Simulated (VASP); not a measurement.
# HfTiSe (P-6m2) in VASP: single point with PBE

Aim: the single point of HfTiSe with PBE.

Program: VASP 6.6.1. These are calculated values, not measurements. Logs are shortened: lines on timing, memory, paths and dates and some standing lists are left out, and cuts for length are marked.

**1. The cell of the first run**

Symmetry: P-6m2, No. 187, hexagonal system. Conventional cell: a = 4.203 Å, b = 4.203 Å, c = 4.308 Å, α = 90.00°, β = 90.00°, γ = 120.00°. Hf (site symmetry -6m2) has 3 Ti at 2.43 Å and 6 Se at 3.24 Å within 3.3 Å. Ti (site symmetry -6m2) has 3 Hf at 2.43 Å and 6 Se at 3.24 Å within 3.3 Å. Se (site symmetry -6m2) has 6 Hf at 3.24 Å and 6 Ti at 3.24 Å and 8 Se at 4.20 to 4.31 Å within 4.4 Å.

The cell was generated, and may not be a known phase.

**2. Single point, PBE, collinear spin**

INCAR reads:

```
PREC = Accurate
ENCUT = 500
EDIFF = 1E-6
ISMEAR = 0
SIGMA = 0.1
LREAL = False
LASPH = True
NELM = 200
ALGO = Normal
ISIF = 2
LWAVE = False
LCHARG = True
ISPIN = 2
MAGMOM = 0 1 0
LORBIT = 11
LMAXMIX = 4
GGA = PE
LELF = True
LVHAR = True
NBANDS = 25
GGA_COMPAT = False
```

KPOINTS reads:

```
regular mesh
0
Gamma
  6 6 4
```

POSCAR reads:

```
HfTiSe
1.0
    4.2025508100      0.0000000000      0.0000000000
   -2.1012754000      3.6395157600      0.0000000000
    0.0000000000      0.0000000000      4.3084441000
Hf Ti Se
1 1 1
Direct
    0.3333333300      0.6666666700      0.5000000000
    0.6666666700      0.3333333300      0.5000000000
    0.0000000000      0.0000000000      0.0000000000
```

Potentials or basis: VASP PAW PBE potentials, release 64 (Hf_pv, Ti_sv, Se).

The run is started by

```bash
> cat potpaw_PBE.64/Hf_pv/POTCAR potpaw_PBE.64/Ti_sv/POTCAR potpaw_PBE.64/Se/POTCAR > POTCAR
> mpirun -np 1 vasp_std > vasp.out
```

OUTCAR:

```text
PREC = Accurate
   ENCUT = 500
   EDIFF = 1E-6
   ISMEAR = 0
   LREAL = False
   LASPH = True
   NELM = 200
   ISIF = 2
   ISPIN = 2
   LORBIT = 11
   GGA = PE

 ion  position               nearest neighbor table
   1  0.333  0.667  0.500-   2 2.43   2 2.43   2 2.43   3 3.24   3 3.24   3 3.24   3 3.24   3 3.24
                             3 3.24
   2  0.667  0.333  0.500-   1 2.43   1 2.43   1 2.43
   3  0.000  0.000  0.000-   1 3.24   1 3.24   1 3.24   1 3.24   1 3.24   1 3.24

  LATTYP: Found a hexagonal cell.
 ALAT       =     4.2025508100
 C/A-ratio  =     1.0251973848

  Lattice vectors:

 A1 = (   4.2025508100,   0.0000000000,   0.0000000000)
 A2 = (  -2.1012754000,   3.6395157600,   0.0000000000)
 A3 = (   0.0000000000,   0.0000000000,   4.3084441000)

Analysis of symmetry for initial positions (statically):
=====================================================================
 Subroutine PRICEL returns:
 Original cell was already a primitive cell.

 Routine SETGRP: Setting up the symmetry group for a
 hexagonal supercell.

 Subroutine GETGRP returns: Found 12 space group operations
 (whereof 12 operations were pure point group operations)
 out of a pool of 24 trial point group operations.

The static configuration has the point symmetry D_3h.

Analysis of symmetry for dynamics (positions and initial velocities):
=====================================================================
 Subroutine PRICEL returns:
 Original cell was already a primitive cell.

 Routine SETGRP: Setting up the symmetry group for a
 hexagonal supercell.

 Subroutine GETGRP returns: Found 12 space group operations
 (whereof 12 operations were pure point group operations)
 out of a pool of 24 trial point group operations.

The dynamic configuration has the point symmetry D_3h.

Analysis of structural, dynamic, and magnetic symmetry:
=====================================================================
 Subroutine PRICEL returns:
 Original cell was already a primitive cell.

 Routine SETGRP: Setting up the symmetry group for a
 hexagonal supercell.

 Subroutine GETGRP returns: Found 12 space group operations
 (whereof 12 operations were pure point group operations)
 out of a pool of 24 trial point group operations.

The overall configuration has the point symmetry D_3h.

 Subroutine INISYM returns: Found 12 space group operations
 (whereof 12 operations are pure point group operations),
 and found     1 'primitive' translations

----------------------------------------------------------------------------------------

                                     Primitive cell

  volume of cell :      65.8987

  direct lattice vectors                    reciprocal lattice vectors
     4.202550810  0.000000000  0.000000000     0.237950722  0.137380913  0.000000000
    -2.101275400  3.639515760  0.000000000     0.000000000  0.274761827  0.000000000
     0.000000000  0.000000000  4.308444100     0.000000000  0.000000000  0.232102350

  length of vectors
     4.202550810  4.202550806  4.308444100     0.274761827  0.274761827  0.232102350

  position of ions in fractional coordinates (direct lattice)
     0.333333330  0.666666670  0.500000000
     0.666666670  0.333333330  0.500000000
     0.000000000  0.000000000  0.000000000

  ion indices of the primitive-cell ions
   primitive index   ion index
                 1           1
                 2           2
                 3           3

----------------------------------------------------------------------------------------

 KPOINTS: regular mesh

Automatic generation of k-mesh.
 Grid dimensions read from file:
 generate k-points for:    6    6    4

 Generating k-lattice:

  Cartesian coordinates                     Fractional coordinates (reciprocal lattice)
     0.039658454  0.022896819  0.000000000     0.166666667  0.000000000  0.000000000
     0.000000000  0.045793638  0.000000000     0.000000000  0.166666667  0.000000000
     0.000000000  0.000000000  0.058025587     0.000000000  0.000000000  0.250000000

  Length of vectors
     0.045793638  0.045793638  0.058025587

  Shift w.r.t. Gamma in fractional coordinates (k-lattice)
     0.000000000  0.000000000  0.000000000

 Subroutine IBZKPT returns following result:
 ===========================================

 Found     21 irreducible k-points:

 Following reciprocal coordinates:
            Coordinates               Weight
  0.000000  0.000000  0.000000      1.000000
  0.166667  0.000000  0.000000      6.000000
  0.333333  0.000000  0.000000      6.000000
  0.500000 -0.000000  0.000000      3.000000
  0.166667  0.166667  0.000000      6.000000
  0.333333  0.166667  0.000000     12.000000
[... 13 lines left out ...]
  0.333333  0.166667  0.500000     12.000000
  0.333333  0.333333  0.500000      2.000000
   k-points           NKPTS =     21   k-points in BZ     NKDIM =     21   number of bands    NBANDS=     25
   number of dos      NEDOS =    301   number of ions     NIONS =      3
   total plane-waves  NPLWV =  32768
   dimension x,y,z NGX =    32 NGY =   32 NGZ =   32
   dimension x,y,z NGXF=    64 NGYF=   64 NGZF=   64
   ions per type =               1   1   1
   NGX,Y,Z   is equivalent  to a cutoff of  12.66, 12.66, 12.35 a.u.
   NGXF,Y,Z  is equivalent  to a cutoff of  25.32, 25.32, 24.70 a.u.
 SYSTEM =  unknown system
   PREC   = accura    normal or accurate (medium, high low for compatibility)
   ISTART =      0    job   : 0-new  1-cont  2-samecut
   ICHARG =      2    charge: 1-file 2-atom 10-const
   ISPIN  =      2    spin polarized calculation?
   LNONCOLLINEAR =      F non collinear calculations
   LSORBIT =      F    spin-orbit coupling
   LASPH  =      T    aspherical Exc in radial PAW
   ENCUT  =  500.0 eV  36.75 Ry    6.06 a.u.   7.66  7.66  7.86*2*pi/ulx,y,z
   NELM   =    200;   NELMIN=  2; NELMDL= -5     # of ELM steps
   EDIFF  = 0.1E-05   stopping-criterion for ELM
   LREAL  =      F    real-space projection
   EDIFFG = 0.1E-04   stopping-criterion for IOM
   NSW    =      0    number of steps for IOM
   IBRION =     -1    ionic relax: 0-MD 1-quasi-New 2-CG
   NFREE  =      0    steps in history (QN), initial steepest desc. (CG)
   ISIF   =      2    stress and relaxation
   ISYM   =      2    0-nonsym 1-usesym 2-fastsym
   POTIM  = 0.5000    time-step for ionic-motion
   TEBEG  =    0.0;   TEEND  =   0.0 temperature during run
   PSTRESS=    0.0 pullay stress
   NELECT =      28.0000    total number of electrons
   NUPDOWN=      -1.0000    fix difference up-down
   EMIN   =  10.00;   EMAX   =-10.00  energy-range for DOS
   EFERMI =   0.00;   METHOD = LEGACY
   ISMEAR =     0;   SIGMA  =   0.10  broadening in eV -4-tet -1-fermi 0-gaus
   EFERMI_NEDOS =   21; number of points for ismear=-14 and -15
   IALGO  =     38    algorithm
   IMIX   =      4    mixing-type and parameters
     AMIX     =   0.40;   BMIX     =  1.00
     AMIX_MAG =   1.60;   BMIX_MAG =  1.00
  volume/ion in A,a.u.               =      21.97       148.24
  Fermi-wavevector in a.u.,A,eV,Ry     =   1.230746  2.325773 20.609236  1.514736
  Thomas-Fermi vector in A             =   2.365583
   LORBIT       =     11    0 simple, 1 ext, 2 COOP (PROOUT), +10 PAW based schemes
   GGA     = PE    functional components
   LHFCALC =     F    Hartree Fock is set to
   AEXX    =    0.0000 exact exchange contribution
   IVDW    =     0    specifies the selected vdW correction
   LEPSILON=     F    determine dielectric tensor
   LRPA    =     F    only Hartree local field effects (RPA)
 spin polarized calculation
 Gauss-broadening in eV      SIGMA  =   0.10
  energy-cutoff  :      500.00
  volume of cell :       65.90
 maximum number of plane-waves:      1696
 NGX is ok and might be reduce to    32

 number of electron      28.0000001 magnetization       1.6703216

 Free energy of the ion-electron system (eV)
  ---------------------------------------------------
  ext. energy  EPLUGINS =         0.00000000
  ---------------------------------------------------
  free energy    TOTEN  =       -18.01499247 eV

  energy without entropy =      -17.99282340  energy(sigma->0) =      -18.00390793

 E-fermi :   5.6339     XC(G=0): -10.4311

 val. band max:        5.6334681748   @ k =   0.0000   0.0000   0.5000
 cond. band min:       5.6365233659   @ k =   0.3333   0.3333   0.2500
 fundamental gap:      0.0030551911
 Fermi energy:         5.6338937150

 spin component 1

 k-point     1 :       0.0000    0.0000    0.0000
  band No.  band energies     occupation
      1     -50.9417      1.00000
      2     -27.5974      1.00000
      3     -27.5974      1.00000
      4     -27.4152      1.00000
      5     -25.2099      1.00000
      6     -24.9160      1.00000
[... 17 lines left out ...]
     24      11.5413      0.00000
     25      12.2189      0.00000
[... 536 lines left out ...]
      2     -27.7403      1.00000
      3     -27.3939      1.00000
      4     -27.3301      1.00000
      5     -25.2553      1.00000
      6     -25.2023      1.00000
[... 17 lines left out ...]
     24      11.3220      0.00000
     25      12.5005      0.00000
 Fermi energy:         5.6338937150

 spin component 2

 k-point     1 :       0.0000    0.0000    0.0000
  band No.  band energies     occupation
      1     -50.2663      1.00000
      2     -26.9322      1.00000
      3     -26.9322      1.00000
      4     -26.7675      1.00000
      5     -24.9799      1.00000
      6     -24.5848      1.00000
[... 17 lines left out ...]
     24      11.7945      0.00000
     25      12.4797      0.00000
[... 537 lines left out ...]
      3     -26.7406      1.00000
      4     -26.6305      1.00000
      5     -25.0304      1.00000
      6     -24.9041      1.00000
[... 17 lines left out ...]
     24      11.5409      0.00000
     25      13.0088      0.00000

------------------------ aborting loop because EDIFF is reached ----------------------------------------

  FORCE on cell =-STRESS in cart. coord.  units (eV):
  Direction    XX          YY          ZZ          XY          YZ          ZX
  --------------------------------------------------------------------------------------
  -------------------------------------------------------------------------------------
  Total        4.6684086      4.6684086     -5.5853459      0.0000000      0.0000000     -0.0000000
  in kB      113.5017096    113.5017095   -135.7949491      0.0000002      0.0000000     -0.0000000
  external PRESSURE =      30.4028233 kB  Pullay stress =       0.0000000 kB

 VOLUME and BASIS-vectors are now :
 -----------------------------------------------------------------------------
  energy-cutoff  :      500.00
  volume of cell :       65.90
      direct lattice vectors                 reciprocal lattice vectors
     4.202550810  0.000000000  0.000000000     0.237950722  0.137380913  0.000000000
    -2.101275400  3.639515760  0.000000000     0.000000000  0.274761827  0.000000000
     0.000000000  0.000000000  4.308444100     0.000000000  0.000000000  0.232102350

 POSITION                                       TOTAL-FORCE (eV/Angst)
 -----------------------------------------------------------------------------------
     -0.00000      2.42634      2.15422        -0.000000      0.000000      0.000000
      2.10128      1.21317      2.15422         0.000000     -0.000000      0.000000
      0.00000      0.00000      0.00000        -0.000000      0.000000      0.000000
 -----------------------------------------------------------------------------------
    total drift:                               -0.000037      0.000021     -0.000000

  FREE ENERGIE OF THE ION-ELECTRON SYSTEM (eV)
  ---------------------------------------------------
  free  energy   TOTEN  =       -18.0149924686 eV

  energy  without entropy=      -17.9928233993  energy(sigma->0) =      -18.00390793

 total charge

# of ion       s       p       d       tot
------------------------------------------
    1        0.426   6.160   1.938   8.524
    2        2.231   6.031   2.338  10.600
    3        1.498   2.145   0.042   3.685
--------------------------------------------------
tot          4.155  14.336   4.319  22.809

 magnetization (x)

# of ion       s       p       d       tot
------------------------------------------
    1        0.035   0.067   0.463   0.565
    2        0.048   0.025   0.726   0.800
    3        0.009  -0.017   0.006  -0.001
--------------------------------------------------
tot          0.092   0.076   1.196   1.363
```

Wall time 62 s (1 thread of Intel Xeon 8481C, shared host); peak memory 0.23 GiB.

What came out:

- Free energy: -18.0150 eV
- Pressure: 3.0 GPa
- Net moment: 1.67 μB per cell
- Site moments: Hf +0.56; Ti +0.80; Se -0.00 μB
- Valence electrons inside the program's atomic spheres: Hf 8.52; Ti 10.60; Se 3.69

Stress tensor (GPa, compression positive):
```
 11.35   0.00   0.00
  0.00  11.35   0.00
  0.00   0.00 -13.58
```

Caveat: the k points lie up to 0.36 Å⁻¹ apart; spin-orbit coupling is left out, which moves the levels of the heavy elements.
